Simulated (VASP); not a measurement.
# P in VASP: single point with PBEsol

Aim: the single point of P with PBEsol.

All numbers are computed with VASP 6.6.1; they aren't measurements. Logs are shortened: lines on timing, memory, paths and dates and some standing lists are left out, and cuts for length are marked.

### 1 The cell of the first run

The cell holds a slab with vacuum, 4 atoms: a = 3.232 Å, b = 4.505 Å, c = 23.939 Å, α = 90.00°, β = 90.00°, γ = 90.00°.

### 2 Single point, PBEsol

The input, INCAR:

```
SYSTEM = P
ALGO = Normal
DIPOL = 0.5 0.5 0.607
EDIFF = 1E-6
ENCUT = 400
GGA = PS
GGA_COMPAT = .FALSE.
IDIPOL = 3
ISIF = 2
ISMEAR = 0
LASPH = .TRUE.
LCHARG = .FALSE.
LDIPOL = .TRUE.
LREAL = .FALSE.
LWAVE = .FALSE.
NBANDS = 18
NELM = 120
NELMDL = -8
PREC = Accurate
SIGMA = 0.04
```

The input, KPOINTS:

```
k-points
0
G
  12 9 1
  0 0 0
```

The input, POSCAR:

```
P
1.0
    3.2320794520      0.0000000000      0.0000000000
    0.0000000000      4.5053228725      0.0000000000
    0.0000000000      0.0000000000     23.9391929785
P
4
Direct
    0.9999607326      0.4104658304      0.5635155940
    0.4999681084      0.9145571247      0.5605641001
    0.4999742872      0.9610897726      0.6519057887
    0.9999713437      0.3125821609      0.6534081516
```

Potentials or basis: VASP PAW PBE potentials, release 64 (P).

Run with:

```
> cat potpaw_PBE.64/P/POTCAR > POTCAR
> mpirun -np 1 vasp_std > vasp.out
```

OUTCAR:

```text
SYSTEM = P
   EDIFF = 1E-6
   ENCUT = 400
   GGA = PS
   ISIF = 2
   ISMEAR = 0
   LASPH = .TRUE.
   LREAL = .FALSE.
   NELM = 120
   NELMDL = -8
   PREC = Accurate

 ion  position               nearest neighbor table
   1  1.000  0.410  0.564-   4 2.20   2 2.76   2 2.76   2 2.79   2 2.79
   2  0.500  0.915  0.561-   3 2.20   1 2.76   1 2.76   1 2.79   1 2.79
   3  0.500  0.961  0.652-   2 2.20   4 2.26   4 2.26
   4  1.000  0.313  0.653-   1 2.20   3 2.26   3 2.26

  LATTYP: Found a simple orthorhombic cell.
 ALAT       =     3.2320794520
 B/A-ratio  =     1.3939393939
 C/A-ratio  =     7.4067464411

  Lattice vectors:

 A1 = (   3.2320794520,   0.0000000000,   0.0000000000)
 A2 = (   0.0000000000,   4.5053228725,   0.0000000000)
 A3 = (   0.0000000000,   0.0000000000,  23.9391929785)

Analysis of symmetry for initial positions (statically):
=====================================================================
 Subroutine PRICEL returns:
 Original cell was already a primitive cell.

 Routine SETGRP: Setting up the symmetry group for a
 simple orthorhombic supercell.

 Subroutine GETGRP returns: Found  1 space group operations
 (whereof  1 operations were pure point group operations)
 out of a pool of  8 trial point group operations.

The static configuration has the point symmetry C_1 .

Analysis of symmetry for dynamics (positions and initial velocities):
=====================================================================
 Subroutine PRICEL returns:
 Original cell was already a primitive cell.

 Routine SETGRP: Setting up the symmetry group for a
 simple orthorhombic supercell.

 Subroutine GETGRP returns: Found  1 space group operations
 (whereof  1 operations were pure point group operations)
 out of a pool of  8 trial point group operations.

The dynamic configuration has the point symmetry C_1 .

 Subroutine INISYM returns: Found  1 space group operations
 (whereof  1 operations are pure point group operations),
 and found     1 'primitive' translations

----------------------------------------------------------------------------------------

                                     Primitive cell

  volume of cell :     348.5920

  direct lattice vectors                    reciprocal lattice vectors
     3.232079452  0.000000000  0.000000000     0.309398335  0.000000000  0.000000000
     0.000000000  4.505322872  0.000000000     0.000000000  0.221959675  0.000000000
     0.000000000  0.000000000 23.939192978     0.000000000  0.000000000  0.041772503

[... 96 lines left out ...]
   TEBEG  =    0.0;   TEEND  =   0.0 temperature during run
   PSTRESS=    0.0 pullay stress
   NELECT =      20.0000    total number of electrons
   NUPDOWN=      -1.0000    fix difference up-down
   EMIN   =  10.00;   EMAX   =-10.00  energy-range for DOS
   EFERMI =   0.00;   METHOD = LEGACY
   ISMEAR =     0;   SIGMA  =   0.04  broadening in eV -4-tet -1-fermi 0-gaus
   EFERMI_NEDOS =   21; number of points for ismear=-14 and -15
   IALGO  =     38    algorithm
   IMIX   =      4    mixing-type and parameters
     AMIX     =   0.40;   BMIX     =  1.00
     AMIX_MAG =   1.60;   BMIX_MAG =  1.00
  volume/ion in A,a.u.               =      87.15       588.10
  Fermi-wavevector in a.u.,A,eV,Ry     =   0.631411  1.193194  5.424374  0.398680
  Thomas-Fermi vector in A             =   1.694377
   LORBIT       =      0    0 simple, 1 ext, 2 COOP (PROOUT), +10 PAW based schemes
   GGA     = PS    functional components
   LHFCALC =     F    Hartree Fock is set to
   AEXX    =    0.0000 exact exchange contribution
   IVDW    =     0    specifies the selected vdW correction
   LEPSILON=     F    determine dielectric tensor
   LRPA    =     F    only Hartree local field effects (RPA)
 non-spin polarized calculation
 Gauss-broadening in eV      SIGMA  =   0.04
  energy-cutoff  :      400.00
  volume of cell :      348.59
 maximum number of plane-waves:      6366
 NGX is ok and might be reduce to    24

 dipolmoment           0.000000      0.000000     -0.020869 electrons x Angstroem

 number of electron      19.9999996 magnetization

 dipolmoment           0.000000      0.000000      0.013613 electrons x Angstroem

 Free energy of the ion-electron system (eV)
  ---------------------------------------------------
  ext. energy  EPLUGINS =         0.00000000
  ---------------------------------------------------
  free energy    TOTEN  =       -21.49796216 eV

  energy without entropy =      -21.49534206  energy(sigma->0) =      -21.49665211

 E-fermi :  -2.3859     XC(G=0):  -2.6380

 val. band max:       -2.3922839011   @ k =   0.0833   0.4444   0.0000
 cond. band min:      -2.3581420760   @ k =   0.2500   0.1111   0.0000
 fundamental gap:      0.0341418250
 Fermi energy:        -2.3858681241

 k-point     1 :       0.0000    0.0000    0.0000
  band No.  band energies     occupation
      1     -17.2812      2.00000
      2     -13.7589      2.00000
      3     -11.8173      2.00000
      4      -7.8967      2.00000
      5      -7.6455      2.00000
      6      -7.3607      2.00000
[... 481 lines left out ...]
      5      -7.1896      2.00000
      6      -6.8898      2.00000
[... 10 lines left out ...]
     17       3.0690      0.00000
     18       3.1738      0.00000

 [... further k-points ...]

------------------------ aborting loop because EDIFF is reached ----------------------------------------

 vacuum level on the upper side and lower side of the slab       (xc-potential included)         0.074        -0.091

  FORCE on cell =-STRESS in cart. coord.  units (eV):
  Direction    XX          YY          ZZ          XY          YZ          ZX
  --------------------------------------------------------------------------------------
  -------------------------------------------------------------------------------------
  Total       -2.4048579     -4.7737405      0.5923785      0.0001222      0.5538453     -0.0001258
  in kB      -11.0530606    -21.9407734      2.7226536      0.0005618      2.5455498     -0.0005781
  external PRESSURE =     -10.0903935 kB  Pullay stress =       0.0000000 kB

 VOLUME and BASIS-vectors are now :
 -----------------------------------------------------------------------------
  energy-cutoff  :      400.00
  volume of cell :      348.59
      direct lattice vectors                 reciprocal lattice vectors
     3.232079452  0.000000000  0.000000000     0.309398335  0.000000000  0.000000000
     0.000000000  4.505322872  0.000000000     0.000000000  0.221959675  0.000000000
     0.000000000  0.000000000 23.939192978     0.000000000  0.000000000  0.041772503

 POSITION                                       TOTAL-FORCE (eV/Angst)
 -----------------------------------------------------------------------------------
      3.23195      1.84928     13.49011         0.000011      0.267330     -0.223225
      1.61594      4.12038     13.41945         0.000047     -0.509568     -0.053685
      1.61596      4.33002     15.60610        -0.000092      0.101128     -0.045017
      3.23199      1.40828     15.64206         0.000033      0.141110      0.321927
 -----------------------------------------------------------------------------------
    total drift:                               -0.000004      0.000596     -0.000302

  FREE ENERGIE OF THE ION-ELECTRON SYSTEM (eV)
  ---------------------------------------------------
  free  energy   TOTEN  =       -21.4979621647 eV

  energy  without entropy=      -21.4953420571  energy(sigma->0) =      -21.49665211

 vacuum level on the upper side and lower side of the slab         2.412         2.241
```

stdout:

```text
POSCAR found type information on POSCAR P
 POSCAR found :  1 types and       4 ions
 scaLAPACK will be used
 -----------------------------------------------------------------------------
|                                                                             |
|                                                                             |
|     You enforced a specific xc type in the INCAR file but a different       |
|     I HOPE YOU KNOW WHAT YOU ARE DOING!                                     |
|                                                                             |
 -----------------------------------------------------------------------------

 LDA part: xc-table for (Slater+PW92), standard interpolation
 POSCAR, INCAR and KPOINTS ok, starting setup
 FFT: planning ... GRIDC
 FFT: planning ... GRID_SOFT
 FFT: planning ... GRID
 WAVECAR not read
 entering main loop
```

Wall time 5.6 min (1 thread of Intel Xeon 8481C, shared host); peak memory 0.41 GiB.

What came out:

* Free energy: -21.4980 eV
* Largest force: 0.512 eV/Å
* Band gap on the k mesh: zero (bands 10 and 11 overlap by 1.56 eV)

Forces on the atoms (eV/Å):
```
P    0.000  0.267 -0.223
P    0.000 -0.510 -0.054
P    0.000  0.101 -0.045
P    0.000  0.141  0.322
```

Caveat: the PAW data sets were made with another functional, which shifts forces and pressure a little.

The gap in the log of VASP goes by the Fermi energy; the results here count the filled bands.